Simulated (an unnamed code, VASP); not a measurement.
# InSb3 in VASP and in the unnamed code

```
In Sb
1.0
     4.93894    0.00000    0.00000
     0.00000    4.93894    0.00000
     0.00000    0.00000    4.93894
In Sb
1 3
Direct
  0.00000 0.00000 0.00000
  0.50000 0.00000 0.50000
  0.00000 0.50000 0.50000
  0.50000 0.50000 0.00000
```

Alike in both runs: task single point; functional PBE; k mesh 10 × 10 × 10; occupations gaussian, width 0.15 eV; no spin polarisation.

```csv
,VASP,unnamed code
version,VASP 6.6.1,unnamed code
potentials or method,"VASP PAW PBE potentials, release 64 (In_d, Sb)","scalar-relativistic, plane waves, PAW"
plane-wave cutoff (eV),520,420
valence electrons in the cell,28,58
```

|  | VASP | unnamed code | unnamed code less VASP |
| --- | --- | --- | --- |
| gap on the k mesh at the Fermi level (eV) | none | none | - |
| pressure (GPa) | -3.3 | -3.3 | +0.08 |

A gap of «none» marks a metal or a gap that the smearing closes. VASP's potentials hold 28 valence electrons a cell and the unnamed code's 58, so a difference there can come from the potentials and not from the codes.

Spin-orbit coupling is off throughout.

Cost of the runs:

|  | VASP | unnamed code |
| --- | --- | --- |
| wall time | not given | 13 s |
| run on | 1 core | 2 threads |
| processor | Intel Xeon 6975P-C (Granite Rapids) | Arm Neoverse N1 |
| launch command | `mpirun -np 1 vasp_std > vasp.out` | `dft run input.yaml --threads 2 --pin off --max-ram 4096MiB --backend cpu --events-out ev --progress --plain --runs-dir out` |

Each time is that of a single run on a shared host, so it is rough. A run may also have computed things that aren't shown. The unnamed code was a development build. These times show the scale of the cost.
